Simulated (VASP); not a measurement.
A run of VASP 6.6.1:

The input INCAR:

```
SYSTEM = InP
  PREC = Accurate
  ENCUT = 520
  EDIFF = 1E-6
  ISMEAR = -1
  SIGMA = 0.02
  LREAL = .False.
  LASPH = .True.
  NELM = 80
  ALGO = Normal
  ISIF = 2
  LWAVE = .False.
  LCHARG = .True.
  GGA = PE
  LELF = .True.
  LVHAR = .True.
  NBANDS = 16
```

The input KPOINTS:

```
regular mesh
0
Gamma
  8 8 8
  0 0 0
```

Contents of POSCAR:

```
InP
1.0
    0.0304948676      2.9547446261      2.9547446261
    2.9547446261      0.0304948676      2.9547446261
    2.9547446261      2.9547446261      0.0304948676
In P
1 1
Direct
    0.0008707381      0.0008707381      0.0008707381
    0.2491292619      0.2491292619      0.2491292619
```

Potentials or basis: VASP PAW PBE potentials, release 64 (In_d, P).

The run is started by

```console
$ cat potpaw_PBE.64/In_d/POTCAR potpaw_PBE.64/P/POTCAR > POTCAR
$ mpirun -np 1 vasp_std > vasp.out
```

Hardware: 1 thread of Intel Xeon 8259CL (shared host).

Task: Estimate the wall time of this run.

Result: It took 60 s on 1 thread of Intel Xeon 8259CL, with other jobs on the host, peak memory 0.21 GiB. Counts: scf iterations 12, k points 65.
